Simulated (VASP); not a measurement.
# PtS2 in VASP: further runs

Runs on PtS2. Level: PBE+D3(BJ). Tasks: single point.

Program: VASP 6.6.1. These are calculated values, not measurements. Logs are shortened: lines on timing, memory, paths and dates and some standing lists are left out, and cuts for length are marked.

### 1 The cell of the first run

The cell holds a slab with vacuum, 6 atoms: a = 3.428 Å, b = 3.428 Å, c = 23.170 Å, α = 90.00°, β = 90.00°, γ = 120.00°.

### 2 Single point, PBE+D3(BJ)

The input, INCAR:

```
SYSTEM = PtS2
PREC = Accurate
ENCUT = 400
EDIFF = 1E-6
ISMEAR = 0
SIGMA = 0.1
LREAL = .False.
LASPH = .True.
NELM = 120
ALGO = Normal
ISIF = 2
LWAVE = .False.
LCHARG = .True.
LDIPOL = .True.
IDIPOL = 3
DIPOL = 0.5 0.5 0.419
GGA = PE
IVDW = 12
LELF = .True.
LVHAR = .True.
LVACPOTAV = .True.
NBANDS = 31
GGA_COMPAT = .False.
NELMDL = -8
```

The input, KPOINTS:

```
Automatic mesh
0
Gamma
  12 12 1
  0 0 0
```

The input, POSCAR:

```
PtS2
1.0
    3.4282869062      0.0000000000      0.0000000000
   -1.7141434531      2.9689835522      0.0000000000
    0.0000000000      0.0000000000     23.1700237591
Pt S
2 4
Direct
    0.0000000000      0.0000000000      0.2553949017
    0.6666666667      1.3333333333      0.5823264559
    0.3333333333      0.6666666667      0.3165733430
    0.3333333333      0.6666666667      0.1942164603
    0.3333333333      0.6666666667      0.6435048973
    0.3333333333      0.6666666667      0.5211480146
```

Potentials or basis: VASP PAW PBE potentials, release 64 (Pt, S).

On the command line:

```console
cat potpaw_PBE.64/Pt/POTCAR potpaw_PBE.64/S/POTCAR > POTCAR
mpirun -np 1 vasp_std > vasp.out
```

OUTCAR:

```text
SYSTEM = PtS2
   PREC = Accurate
   ENCUT = 400
   EDIFF = 1E-6
   ISMEAR = 0
   LREAL = .False.
   LASPH = .True.
   NELM = 120
   ISIF = 2
   GGA = PE
   IVDW = 12
   NELMDL = -8
 IVDW          = 12

 ion  position               nearest neighbor table
   1  0.000  0.000  0.255-   3 2.43   3 2.43   3 2.43   4 2.43   4 2.43   4 2.43
   2  0.667  0.333  0.582-   6 2.43   6 2.43   6 2.43   5 2.43   5 2.43   5 2.43
   3  0.333  0.667  0.317-   1 2.43   1 2.43   1 2.43
   4  0.333  0.667  0.194-   1 2.43   1 2.43   1 2.43
   5  0.333  0.667  0.644-   2 2.43   2 2.43   2 2.43
   6  0.333  0.667  0.521-   2 2.43   2 2.43   2 2.43

  LATTYP: Found a hexagonal cell.
 ALAT       =     3.4282869062
 C/A-ratio  =     6.7584844539

  Lattice vectors:

 A1 = (   3.4282869062,   0.0000000000,   0.0000000000)
 A2 = (  -1.7141434531,   2.9689835522,   0.0000000000)
 A3 = (   0.0000000000,   0.0000000000,  23.1700237591)

Analysis of symmetry for initial positions (statically):
=====================================================================
 Subroutine PRICEL returns:
 Original cell was already a primitive cell.

 Routine SETGRP: Setting up the symmetry group for a
 hexagonal supercell.

 Subroutine GETGRP returns: Found 12 space group operations
 (whereof  6 operations were pure point group operations)
 out of a pool of 24 trial point group operations.

The static configuration has the point symmetry C_3v.
 The point group associated with its full space group is D_3d.

Analysis of symmetry for dynamics (positions and initial velocities):
=====================================================================
 Subroutine PRICEL returns:
 Original cell was already a primitive cell.

 Routine SETGRP: Setting up the symmetry group for a
 hexagonal supercell.

 Subroutine GETGRP returns: Found 12 space group operations
 (whereof  6 operations were pure point group operations)
 out of a pool of 24 trial point group operations.

The dynamic configuration has the point symmetry C_3v.
 The point group associated with its full space group is D_3d.

 Subroutine INISYM returns: Found 12 space group operations
 (whereof  6 operations are pure point group operations),
 and found     1 'primitive' translations

----------------------------------------------------------------------------------------

                                     Primitive cell

  volume of cell :     235.8367

  direct lattice vectors                    reciprocal lattice vectors
     3.428286906  0.000000000  0.000000000     0.291690873  0.168407804  0.000000000
    -1.714143453  2.968983552  0.000000000     0.000000000  0.336815608  0.000000000
     0.000000000  0.000000000 23.170023759     0.000000000  0.000000000  0.043159213

  length of vectors
     3.428286906  3.428286906 23.170023759     0.336815608  0.336815608  0.043159213

  position of ions in fractional coordinates (direct lattice)
     0.000000000  0.000000000  0.255394902
     0.666666667  0.333333333  0.582326456
     0.333333333  0.666666667  0.316573343
     0.333333333  0.666666667  0.194216460
     0.333333333  0.666666667  0.643504897
     0.333333333  0.666666667  0.521148015

  ion indices of the primitive-cell ions
   primitive index   ion index
                 1           1
                 2           2
                 3           3
                 4           4
                 5           5
                 6           6

----------------------------------------------------------------------------------------

 KPOINTS: Automatic mesh

Automatic generation of k-mesh.
 Grid dimensions read from file:
 generate k-points for:   12   12    1

 Generating k-lattice:

  Cartesian coordinates                     Fractional coordinates (reciprocal lattice)
     0.024307573  0.014033984  0.000000000     0.083333333  0.000000000  0.000000000
     0.000000000  0.028067967  0.000000000     0.000000000  0.083333333  0.000000000
     0.000000000  0.000000000  0.043159213     0.000000000  0.000000000  1.000000000

  Length of vectors
     0.028067967  0.028067967  0.043159213

  Shift w.r.t. Gamma in fractional coordinates (k-lattice)
     0.000000000  0.000000000  0.000000000

 Subroutine IBZKPT returns following result:
 ===========================================

 Found     19 irreducible k-points:

 Following reciprocal coordinates:
            Coordinates               Weight
  0.000000  0.000000  0.000000      1.000000
  0.083333 -0.000000  0.000000      6.000000
  0.166667  0.000000  0.000000      6.000000
  0.250000  0.000000  0.000000      6.000000
  0.333333  0.000000  0.000000      6.000000
  0.416667 -0.000000  0.000000      6.000000
[... 11 lines left out ...]
  0.333333  0.250000  0.000000     12.000000
  0.333333  0.333333  0.000000      2.000000
   k-points           NKPTS =     19   k-points in BZ     NKDIM =     19   number of bands    NBANDS=     31
   number of dos      NEDOS =    301   number of ions     NIONS =      6
   total plane-waves  NPLWV =  92160
   dimension x,y,z NGX =    24 NGY =   24 NGZ =  160
   dimension x,y,z NGXF=    48 NGYF=   48 NGZF=  320
   ions per type =               2   4
   NGX,Y,Z   is equivalent  to a cutoff of  11.64, 11.64, 11.48 a.u.
   NGXF,Y,Z  is equivalent  to a cutoff of  23.28, 23.28, 22.96 a.u.
 SYSTEM =  PtS2
   PREC   = accura    normal or accurate (medium, high low for compatibility)
   ISTART =      0    job   : 0-new  1-cont  2-samecut
   ICHARG =      2    charge: 1-file 2-atom 10-const
   ISPIN  =      1    spin polarized calculation?
   LNONCOLLINEAR =      F non collinear calculations
   LSORBIT =      F    spin-orbit coupling
   LASPH  =      T    aspherical Exc in radial PAW
   ENCUT  =  400.0 eV  29.40 Ry    5.42 a.u.   5.59  5.59 37.78*2*pi/ulx,y,z
   NELM   =    120;   NELMIN=  2; NELMDL= -8     # of ELM steps
   EDIFF  = 0.1E-05   stopping-criterion for ELM
   LREAL  =      F    real-space projection
   EDIFFG = 0.1E-04   stopping-criterion for IOM
   NSW    =      0    number of steps for IOM
   IBRION =     -1    ionic relax: 0-MD 1-quasi-New 2-CG
   NFREE  =      0    steps in history (QN), initial steepest desc. (CG)
   ISIF   =      2    stress and relaxation
   ISYM   =      2    0-nonsym 1-usesym 2-fastsym
   POTIM  = 0.5000    time-step for ionic-motion
   TEBEG  =    0.0;   TEEND  =   0.0 temperature during run
   PSTRESS=    0.0 pullay stress
   NELECT =      44.0000    total number of electrons
   NUPDOWN=      -1.0000    fix difference up-down
   EMIN   =  10.00;   EMAX   =-10.00  energy-range for DOS
   EFERMI =   0.00;   METHOD = LEGACY
   ISMEAR =     0;   SIGMA  =   0.10  broadening in eV -4-tet -1-fermi 0-gaus
   EFERMI_NEDOS =   21; number of points for ismear=-14 and -15
   IALGO  =     38    algorithm
   IMIX   =      4    mixing-type and parameters
     AMIX     =   0.40;   BMIX     =  1.00
     AMIX_MAG =   1.60;   BMIX_MAG =  1.00
  volume/ion in A,a.u.               =      39.31       265.25
  Fermi-wavevector in a.u.,A,eV,Ry     =   0.935453  1.767750 11.906078  0.875072
  Thomas-Fermi vector in A             =   2.062362
   LORBIT       =      0    0 simple, 1 ext, 2 COOP (PROOUT), +10 PAW based schemes
   GGA     = PE    functional components
   LHFCALC =     F    Hartree Fock is set to
   AEXX    =    0.0000 exact exchange contribution
   IVDW    =    12    specifies the selected vdW correction
   LEPSILON=     F    determine dielectric tensor
   LRPA    =     F    only Hartree local field effects (RPA)
 non-spin polarized calculation
 Gauss-broadening in eV      SIGMA  =   0.10
  energy-cutoff  :      400.00
  volume of cell :      235.84
 maximum number of plane-waves:      4347
 NGX is ok and might be reduce to    24
   NGX = 11   NGY = 11   NGZ = 75

 dipolmoment           0.000000      0.000000     -0.000001 electrons x Angstroem

 number of electron      44.0000009 magnetization

 dipolmoment           0.000000      0.000000      0.000001 electrons x Angstroem

 Free energy of the ion-electron system (eV)
  ---------------------------------------------------
  ext. energy  EPLUGINS =         0.00000000
  ---------------------------------------------------
  free energy    TOTEN  =       -27.31943705 eV

  energy without entropy =      -27.30352855  energy(sigma->0) =      -27.31148280

 E-fermi :   0.5027     XC(G=0):  -5.7912

 val. band max:        0.4756352231   @ k =   0.1667   0.0000   0.0000
 cond. band min:       0.5696591783   @ k =   0.2500   0.0833   0.0000
 fundamental gap:      0.0940239552
 Fermi energy:         0.5027108411

 k-point     1 :       0.0000    0.0000    0.0000
  band No.  band energies     occupation
      1     -14.7310      2.00000
      2     -14.7281      2.00000
      3     -12.8429      2.00000
      4     -12.8355      2.00000
      5      -6.2934      2.00000
      6      -6.2576      2.00000
[... 23 lines left out ...]
     30       5.4417      0.00000
     31       5.9629      0.00000

 k-point     2 :       0.0833   -0.0000    0.0000
  band No.  band energies     occupation
      1     -14.6545      2.00000
      2     -14.6517      2.00000
      3     -12.8145      2.00000
      4     -12.8073      2.00000
      5      -6.2121      2.00000
      6      -6.1767      2.00000
[... 23 lines left out ...]
     30       5.5587      0.00000
     31       6.0749      0.00000

 k-point     3 :       0.1667    0.0000    0.0000
  band No.  band energies     occupation
      1     -14.4374      2.00000
      2     -14.4346      2.00000
      3     -12.7347      2.00000
      4     -12.7281      2.00000
      5      -6.0157      2.00000
      6      -5.9838      2.00000
[... 533 lines left out ...]
     30       6.4987      0.00000
     31       8.3852      0.00000

 k-point    19 :       0.3333    0.3333    0.0000
  band No.  band energies     occupation
      1     -13.1825      2.00000
      2     -13.1803      2.00000
      3     -12.2818      2.00000
      4     -12.2783      2.00000
      5      -6.1880      2.00000
      6      -6.1880      2.00000
[... 23 lines left out ...]
     30       5.8407      0.00000
     31       8.8983      0.00000

------------------------ aborting loop because EDIFF is reached ----------------------------------------

 Edisp (eV)   -1.79603

 E8    (eV) :    -0.7500

  FORCE on cell =-STRESS in cart. coord.  units (eV):
  Direction    XX          YY          ZZ          XY          YZ          ZX
  --------------------------------------------------------------------------------------
  -------------------------------------------------------------------------------------
  Total      -0.30576    -0.30576    -0.79055     0.00000     0.00000    -0.00000
  in kB      -2.07721    -2.07721    -5.37066     0.00000     0.00000    -0.00000
  external pressure =       -3.18 kB  Pullay stress =        0.00 kB

 VOLUME and BASIS-vectors are now :
 -----------------------------------------------------------------------------
  energy-cutoff  :      400.00
  volume of cell :      235.84
      direct lattice vectors                 reciprocal lattice vectors
     3.428286906  0.000000000  0.000000000     0.291690873  0.168407804  0.000000000
    -1.714143453  2.968983552  0.000000000     0.000000000  0.336815608  0.000000000
     0.000000000  0.000000000 23.170023759     0.000000000  0.000000000  0.043159213

 POSITION                                       TOTAL-FORCE (eV/Angst)
 -----------------------------------------------------------------------------------
      0.00000      0.00000      5.91751        -0.000000      0.000000      0.040253
      1.71414      0.98966     13.49252         0.000000      0.000000     -0.040253
     -0.00000      1.97932      7.33501         0.000000      0.000000     -0.025050
     -0.00000      1.97932      4.50000         0.000000      0.000000      0.051751
     -0.00000      1.97932     14.91002        -0.000000      0.000000     -0.051751
     -0.00000      1.97932     12.07501        -0.000000     -0.000000      0.025050
 -----------------------------------------------------------------------------------
    total drift:                                0.000000     -0.000000      0.000052

  FREE ENERGIE OF THE ION-ELECTRON SYSTEM (eV)
  ---------------------------------------------------
  free  energy   TOTEN  =       -29.1154624960 eV

  energy  without entropy=      -29.0995540033  energy(sigma->0) =      -29.10750825

 vacuum level on the upper side and lower side of the slab         5.675         5.675
```

Wall time 2.2 min (1 thread of Intel Xeon 8481C, shared host); peak memory 0.32 GiB.

Results:

- Free energy: -29.1155 eV
- Largest force: 0.052 eV/Å
- Band gap on the k mesh: zero (bands 22 and 23 overlap by 0.65 eV)
- Dispersion energy per atom: -0.299 eV

Forces on the atoms (eV/Å):
```
Pt   0.000  0.000  0.040
Pt   0.000  0.000 -0.040
S    0.000  0.000 -0.025
S    0.000  0.000  0.052
S    0.000  0.000 -0.052
S    0.000  0.000  0.025
```

Levels at points of the mesh, in eV from the Fermi level:
```
           k point  band 18  band 19  band 20  band 21  band 22  band 23  band 24  band 25  band 26  band 27
(0.00, 0.00, 0.00)    -1.74     0.35     0.35     0.35     0.35     0.72     0.72     0.73     0.73     3.19
(0.50, 0.00, 0.00)    -2.81    -1.94    -1.93    -1.57    -1.56     1.05     1.12     1.38     1.39     3.47
```

Caveat: spin-orbit coupling is left out, which moves the levels of the heavy elements.

[end of part 1 of 3]

The gap in the log of VASP goes by the Fermi energy; the results here count the filled bands.